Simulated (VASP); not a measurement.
# Ga3Bi2N3 (P-4m2) in VASP: single point with PBE

Aim: the single point of Ga3Bi2N3 with PBE.

Everything below comes from runs of VASP 6.6.1. Logs are shortened: lines on timing, memory, paths and dates and some standing lists are left out, and cuts for length are marked.

### Step 1. The cell of the first run

Symmetry: P-4m2, No. 115, tetragonal system. The conventional cell has a = 3.401 Å, b = 3.401 Å, c = 11.247 Å, α = 90.00°, β = 90.00°, γ = 90.00°. Within 3.2 Å of Ga (site symmetry -4m2) lie 4 Ga at 2.40 Å and 4 N at 2.88 Å. Within 3.2 Å of Ga (site symmetry -4m2) lie 4 N at 2.40 Å and 4 Bi at 3.05 Å. Ga (site symmetry -4m2) has 4 Ga at 2.40 Å and 4 N at 2.88 Å within 3.2 Å. Within 3.6 Å of Bi (site symmetry 2mm) lie 6 N at 2.53 to 3.05 Å and 6 Ga at 3.05 to 3.53 Å and 4 Bi at 3.40 Å. Within 3.5 Å of N (site symmetry 2mm) lie 4 Bi at 2.53 Å and 4 Ga at 2.88 Å and 4 N at 3.40 Å. Within 3.2 Å of N (site symmetry -4m2) lie 4 Ga at 2.40 Å and 4 Bi at 3.05 Å.

The cell was generated, and may not be a known phase.

### Step 2. Single point, PBE

Contents of INCAR:

```
SYSTEM = Ga3Bi2N3
PREC     = Accurate       ! precision mode
ENCUT    = 600            ! plane-wave cutoff, eV
EDIFF    = 1E-6           ! SCF threshold, eV
ISMEAR   = 0              ! smearing method
SIGMA    = 0.15           ! smearing width, eV
LREAL    = .False.        ! projectors in reciprocal space
LASPH    = .True.         ! aspherical terms in the spheres
NELM     = 120            ! most SCF steps
ALGO     = Normal         ! electronic algorithm
ISIF     = 2              ! what is computed and relaxed
LWAVE    = .False.        ! write WAVECAR
LCHARG   = .False.        ! write CHGCAR
GGA      = PE             ! functional
NBANDS   = 52             ! bands
GGA_COMPAT= .False.
```

Contents of KPOINTS:

```
Automatic mesh
0
Gamma
  3 3 2
  0 0 0
```

Contents of POSCAR:

```
Ga3Bi2N3
1.0
    3.4008064057      0.0000000000      0.0000000000
    0.0000000000      3.4008064057      0.0000000000
    0.0000000000      0.0000000000     11.2472370879
Ga Bi N
3 2 3
Direct
    0.0000000000      0.0000000000      0.5000000000
    0.0000000000      0.0000000000      0.0000000000
    0.5000000000      0.5000000000      0.5000000000
    0.5000000000      0.0000000000      0.7753388867
    0.0000000000      0.5000000000      0.2246611133
    0.0000000000      0.5000000000      0.7064933426
    0.5000000000      0.0000000000      0.2935066574
    0.5000000000      0.5000000000      0.0000000000
```

Potentials or basis: VASP PAW PBE potentials, release 64 (Ga_d, Bi_d, N).

Command:

```sh
$ cat potpaw_PBE.64/Ga_d/POTCAR potpaw_PBE.64/Bi_d/POTCAR potpaw_PBE.64/N/POTCAR > POTCAR
$ mpirun -np 1 vasp_std > vasp.out
```

OUTCAR:

```text
SYSTEM = Ga3Bi2N3
   PREC = Accurate
   ENCUT = 600
   EDIFF = 1E-6
   ISMEAR = 0
   LREAL = .False.
   LASPH = .True.
   NELM = 120
   ISIF = 2
   GGA = PE

 ion  position               nearest neighbor table
   1  0.000  0.000  0.500-   3 2.40   3 2.40   3 2.40   3 2.40
   2  0.000  0.000  0.000-   4 3.05   5 3.05   5 3.05   4 3.05
   3  0.500  0.500  0.500-   1 2.40   1 2.40   1 2.40   1 2.40
   4  0.500  0.000  0.775-   6 2.53   6 2.53   6 2.53   6 2.53   2 3.05   2 3.05
   5  0.000  0.500  0.225-   7 2.53   7 2.53   7 2.53   7 2.53   2 3.05   2 3.05
   6  0.000  0.500  0.706-   4 2.53   4 2.53   4 2.53   4 2.53
   7  0.500  0.000  0.294-   5 2.53   5 2.53   5 2.53   5 2.53
   8  0.500  0.500  0.000-

  LATTYP: Found a simple tetragonal cell.
 ALAT       =     3.4008064057
 C/A-ratio  =     3.3072265064

  Lattice vectors:

 A1 = (   3.4008064057,   0.0000000000,   0.0000000000)
 A2 = (   0.0000000000,   3.4008064057,   0.0000000000)
 A3 = (   0.0000000000,   0.0000000000,  11.2472370879)

Analysis of symmetry for initial positions (statically):
=====================================================================
 Subroutine PRICEL returns:
 Original cell was already a primitive cell.

 Routine SETGRP: Setting up the symmetry group for a
 simple tetragonal supercell.

 Subroutine GETGRP returns: Found  8 space group operations
 (whereof  8 operations were pure point group operations)
 out of a pool of 16 trial point group operations.

The static configuration has the point symmetry D_2d.

Analysis of symmetry for dynamics (positions and initial velocities):
=====================================================================
 Subroutine PRICEL returns:
 Original cell was already a primitive cell.

 Routine SETGRP: Setting up the symmetry group for a
 simple tetragonal supercell.

 Subroutine GETGRP returns: Found  8 space group operations
 (whereof  8 operations were pure point group operations)
 out of a pool of 16 trial point group operations.

The dynamic configuration has the point symmetry D_2d.

 Subroutine INISYM returns: Found  8 space group operations
 (whereof  8 operations are pure point group operations),
 and found     1 'primitive' translations

----------------------------------------------------------------------------------------

                                     Primitive cell

  volume of cell :     130.0797

  direct lattice vectors                    reciprocal lattice vectors
     3.400806406  0.000000000  0.000000000     0.294047905  0.000000000  0.000000000
     0.000000000  3.400806406  0.000000000     0.000000000  0.294047905  0.000000000
     0.000000000  0.000000000 11.247237088     0.000000000  0.000000000  0.088910725

  length of vectors
     3.400806406  3.400806406 11.247237088     0.294047905  0.294047905  0.088910725

  position of ions in fractional coordinates (direct lattice)
     0.000000000  0.000000000  0.500000000
     0.000000000  0.000000000  0.000000000
     0.500000000  0.500000000  0.500000000
     0.500000000  0.000000000  0.775338887
     0.000000000  0.500000000  0.224661113
     0.000000000  0.500000000  0.706493343
     0.500000000  0.000000000  0.293506657
     0.500000000  0.500000000  0.000000000

  ion indices of the primitive-cell ions
   primitive index   ion index
                 1           1
                 2           2
                 3           3
                 4           4
                 5           5
                 6           6
                 7           7
                 8           8

----------------------------------------------------------------------------------------

 KPOINTS: Automatic mesh

Automatic generation of k-mesh.
 Grid dimensions read from file:
 generate k-points for:    3    3    2

 Generating k-lattice:

  Cartesian coordinates                     Fractional coordinates (reciprocal lattice)
     0.098015968  0.000000000  0.000000000     0.333333333  0.000000000  0.000000000
     0.000000000  0.098015968  0.000000000     0.000000000  0.333333333  0.000000000
     0.000000000  0.000000000  0.044455362     0.000000000  0.000000000  0.500000000

  Length of vectors
     0.098015968  0.098015968  0.044455362

  Shift w.r.t. Gamma in fractional coordinates (k-lattice)
     0.000000000  0.000000000  0.000000000

 Subroutine IBZKPT returns following result:
 ===========================================

 Found      6 irreducible k-points:

 Following reciprocal coordinates:
            Coordinates               Weight
  0.000000  0.000000  0.000000      1.000000
  0.333333  0.000000  0.000000      4.000000
  0.333333  0.333333  0.000000      4.000000
  0.000000  0.000000  0.500000      1.000000
  0.333333  0.000000  0.500000      4.000000
  0.333333  0.333333  0.500000      4.000000
   k-points           NKPTS =      6   k-points in BZ     NKDIM =      6   number of bands    NBANDS=     52
   number of dos      NEDOS =    301   number of ions     NIONS =      8
   total plane-waves  NPLWV =  70560
   dimension x,y,z NGX =    28 NGY =   28 NGZ =   90
   dimension x,y,z NGXF=    56 NGYF=   56 NGZF=  180
   ions per type =               3   2   3
   NGX,Y,Z   is equivalent  to a cutoff of  13.69, 13.69, 13.30 a.u.
   NGXF,Y,Z  is equivalent  to a cutoff of  27.38, 27.38, 26.61 a.u.
 SYSTEM =  Ga3Bi2N3
   PREC   = accura    normal or accurate (medium, high low for compatibility)
   ISTART =      0    job   : 0-new  1-cont  2-samecut
   ICHARG =      2    charge: 1-file 2-atom 10-const
   ISPIN  =      1    spin polarized calculation?
   LNONCOLLINEAR =      F non collinear calculations
   LSORBIT =      F    spin-orbit coupling
   LASPH  =      T    aspherical Exc in radial PAW
   ENCUT  =  600.0 eV  44.10 Ry    6.64 a.u.   6.79  6.79 22.46*2*pi/ulx,y,z
   NELM   =    120;   NELMIN=  2; NELMDL= -5     # of ELM steps
   EDIFF  = 0.1E-05   stopping-criterion for ELM
   LREAL  =      F    real-space projection
   EDIFFG = 0.1E-04   stopping-criterion for IOM
   NSW    =      0    number of steps for IOM
   IBRION =     -1    ionic relax: 0-MD 1-quasi-New 2-CG
   NFREE  =      0    steps in history (QN), initial steepest desc. (CG)
   ISIF   =      2    stress and relaxation
   ISYM   =      2    0-nonsym 1-usesym 2-fastsym
   POTIM  = 0.5000    time-step for ionic-motion
   TEBEG  =    0.0;   TEEND  =   0.0 temperature during run
   PSTRESS=    0.0 pullay stress
   NELECT =      84.0000    total number of electrons
   NUPDOWN=      -1.0000    fix difference up-down
   EMIN   =  10.00;   EMAX   =-10.00  energy-range for DOS
   EFERMI =   0.00;   METHOD = LEGACY
   ISMEAR =     0;   SIGMA  =   0.15  broadening in eV -4-tet -1-fermi 0-gaus
   EFERMI_NEDOS =   21; number of points for ismear=-14 and -15
   IALGO  =     38    algorithm
   IMIX   =      4    mixing-type and parameters
     AMIX     =   0.40;   BMIX     =  1.00
     AMIX_MAG =   1.60;   BMIX_MAG =  1.00
  volume/ion in A,a.u.               =      16.26       109.73
  Fermi-wavevector in a.u.,A,eV,Ry     =   1.415027  2.674013 27.242962  2.002301
  Thomas-Fermi vector in A             =   2.536508
   LORBIT       =      0    0 simple, 1 ext, 2 COOP (PROOUT), +10 PAW based schemes
   GGA     = PE    functional components
   LHFCALC =     F    Hartree Fock is set to
   AEXX    =    0.0000 exact exchange contribution
   IVDW    =     0    specifies the selected vdW correction
   LEPSILON=     F    determine dielectric tensor
   LRPA    =     F    only Hartree local field effects (RPA)
 non-spin polarized calculation
 Gauss-broadening in eV      SIGMA  =   0.15
  energy-cutoff  :      600.00
  volume of cell :      130.08
 maximum number of plane-waves:      4356
 NGX is ok and might be reduce to    28

 number of electron      83.9999985 magnetization

 Free energy of the ion-electron system (eV)
  ---------------------------------------------------
  ext. energy  EPLUGINS =         0.00000000
  ---------------------------------------------------
  free energy    TOTEN  =       -34.28426763 eV

  energy without entropy =      -34.23839363  energy(sigma->0) =      -34.26133063

 E-fermi :   7.0618     XC(G=0): -11.2484

 val. band max:        7.0545085099   @ k =   0.3333   0.0000   0.5000
 cond. band min:       7.1718794111   @ k =   0.3333   0.0000   0.0000
 fundamental gap:      0.1173709012
 Fermi energy:         7.0618487537

 k-point     1 :       0.0000    0.0000    0.0000
  band No.  band energies     occupation
      1     -16.1186      2.00000
      2     -16.1170      2.00000
      3     -16.0911      2.00000
      4     -16.0905      2.00000
      5     -15.9859      2.00000
      6     -15.9859      2.00000
[... 44 lines left out ...]
     51      13.1924      0.00000
     52      13.2706      0.00000

 k-point     2 :       0.3333    0.0000    0.0000
  band No.  band energies     occupation
      1     -16.1047      2.00000
      2     -16.0901      2.00000
      3     -16.0430      2.00000
      4     -16.0306      2.00000
      5     -15.9803      2.00000
      6     -15.9703      2.00000
[... 44 lines left out ...]
     51      12.3918      0.00000
     52      12.4850      0.00000

 k-point     3 :       0.3333    0.3333    0.0000
  band No.  band energies     occupation
      1     -16.0366      2.00000
      2     -16.0349      2.00000
      3     -16.0250      2.00000
      4     -16.0240      2.00000
      5     -16.0183      2.00000
      6     -16.0179      2.00000
[... 44 lines left out ...]
     51      11.4601      0.00000
     52      11.8187      0.00000

 k-point     4 :       0.0000    0.0000    0.5000
  band No.  band energies     occupation
      1     -16.1184      2.00000
      2     -16.1171      2.00000
      3     -16.0911      2.00000
      4     -16.0906      2.00000
      5     -15.9859      2.00000
      6     -15.9859      2.00000
[... 44 lines left out ...]
     51      13.0970      0.00000
     52      13.1799      0.00000

 k-point     5 :       0.3333    0.0000    0.5000
  band No.  band energies     occupation
      1     -16.1047      2.00000
      2     -16.0901      2.00000
      3     -16.0430      2.00000
      4     -16.0306      2.00000
      5     -15.9803      2.00000
      6     -15.9703      2.00000
[... 44 lines left out ...]
     51      11.8934      0.00000
     52      12.7383      0.00000

 k-point     6 :       0.3333    0.3333    0.5000
  band No.  band energies     occupation
      1     -16.0365      2.00000
      2     -16.0350      2.00000
      3     -16.0249      2.00000
      4     -16.0241      2.00000
      5     -16.0182      2.00000
      6     -16.0180      2.00000
[... 44 lines left out ...]
     51      11.3459      0.00000
     52      12.1222      0.00000

------------------------ aborting loop because EDIFF is reached ----------------------------------------

  FORCE on cell =-STRESS in cart. coord.  units (eV):
  Direction    XX          YY          ZZ          XY          YZ          ZX
  --------------------------------------------------------------------------------------
  -------------------------------------------------------------------------------------
  Total       -0.0412866     -0.0412866     -0.0327212      0.0000000      0.0000000      0.0000000
  in kB       -0.5085226     -0.5085226     -0.4030230      0.0000000      0.0000000      0.0000000
  external PRESSURE =      -0.4733561 kB  Pullay stress =       0.0000000 kB

 VOLUME and BASIS-vectors are now :
 -----------------------------------------------------------------------------
  energy-cutoff  :      600.00
  volume of cell :      130.08
      direct lattice vectors                 reciprocal lattice vectors
     3.400806406  0.000000000  0.000000000     0.294047905  0.000000000  0.000000000
     0.000000000  3.400806406  0.000000000     0.000000000  0.294047905  0.000000000
     0.000000000  0.000000000 11.247237088     0.000000000  0.000000000  0.088910725

 POSITION                                       TOTAL-FORCE (eV/Angst)
 -----------------------------------------------------------------------------------
      0.00000      0.00000      5.62362        -0.000000     -0.000000      0.000000
      0.00000      0.00000      0.00000        -0.000000     -0.000000      0.000000
      1.70040      1.70040      5.62362        -0.000000      0.000000      0.000000
      1.70040      0.00000      8.72042         0.000000     -0.000000     -0.012061
      0.00000      1.70040      2.52682        -0.000000     -0.000000      0.012061
      0.00000      1.70040      7.94610        -0.000000     -0.000000      0.001555
      1.70040      0.00000      3.30114        -0.000000     -0.000000     -0.001555
      1.70040      1.70040      0.00000        -0.000000     -0.000000      0.000000
 -----------------------------------------------------------------------------------
    total drift:                                0.000000     -0.000000      0.000000

  FREE ENERGIE OF THE ION-ELECTRON SYSTEM (eV)
  ---------------------------------------------------
  free  energy   TOTEN  =       -34.2842676276 eV

  energy  without entropy=      -34.2383936286  energy(sigma->0) =      -34.26133063
```

Run time: 2 min. Hardware: 1 thread of Intel Xeon 8481C, shared host; peak memory 0.26 GiB.

Results:

```yaml
Free_energy: -34.2843 eV
Pressure: 0.0 GPa
Largest_force: 0.012 eV/Å
Band_gap_on_the_k_mesh: zero (bands 42 and 43 overlap by 1.13 eV)
```

Forces on the atoms (eV/Å):
```
Ga   0.000  0.000  0.000
Ga   0.000  0.000  0.000
Ga   0.000  0.000  0.000
Bi   0.000  0.000 -0.012
Bi   0.000  0.000  0.012
N    0.000  0.000  0.002
N    0.000  0.000 -0.002
N    0.000  0.000  0.000
```

Caveat: the k points lie up to 0.62 Å⁻¹ apart, too coarse for converged energies and pressures of a metal; spin-orbit coupling is left out, which moves the levels of the heavy elements.

The gap in the log of VASP goes by the Fermi energy; the results here count the filled bands.